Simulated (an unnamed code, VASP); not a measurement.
# WSe2 in VASP and in the unnamed code

```
W Se
1.0
    -3.27115    0.00000    0.00000
    -1.63558   -2.83290    0.00000
    -4.49800   -2.59692   13.22067
W Se
2 4
Direct
  0.81696 0.81696 0.56330
  0.60864 0.60864 0.06330
  0.47467 0.47467 0.93669
  0.26636 0.26636 0.43669
  0.15924 0.15924 0.18991
  0.03422 0.03422 0.68991
```

Alike in both runs: task single point; functional PBEsol; k mesh 9 × 9 × 2; occupations gaussian, width 0.05 eV; no spin polarisation.

```csv
,VASP,unnamed code
version,VASP 6.6.1,unnamed code
potentials or method,"VASP PAW PBE potentials, release 64 (W_sv, Se)","scalar-relativistic, plane waves, PAW"
plane-wave cutoff (eV),520,420
valence electrons in the cell,52,92
```

The unnamed code gave:

* gap on the k mesh at the Fermi level (eV): 1.10
* least direct gap on the mesh (eV): 1.49
* pressure (GPa): 3.7
* traceless stress, the component that is largest in VASP (GPa): -10.35
* rms of the force components (eV/Å): 2.051

Question: Which values does VASP return?

Answer: gap on the k mesh at the Fermi level (eV): 1.10; least direct gap on the mesh (eV): 1.49; pressure (GPa): 4.1; traceless stress, the component that is largest in VASP (GPa): -10.42; rms of the force components (eV/Å): 2.070.

VASP's potentials were made for PBE, not for PBEsol. Atom by atom the forces differ by 0.034 eV/Å (rms over components). VASP's potentials hold 52 valence electrons a cell and the unnamed code's 92, so a difference there can come from the potentials and not from the codes.

Neither program's run includes spin-orbit coupling.

Time and hardware:

|  | VASP | unnamed code |
| --- | --- | --- |
| wall time | not given | 16 s |
| run on | 1 core | 2 threads |
| processor | Intel Xeon Platinum 8488C (Sapphire Rapids) | AMD EPYC 7R43 (Zen 3) |
| launch command | `mpirun -np 1 vasp_std > vasp.out` | `dft run input.yaml --threads 2 --pin off --max-ram 5120MiB --backend cpu --events-out ev --progress --plain --runs-dir out` |

Each time is that of a single run on a shared host, so it is rough. A time includes anything else that the run computed. The unnamed code was a development build.
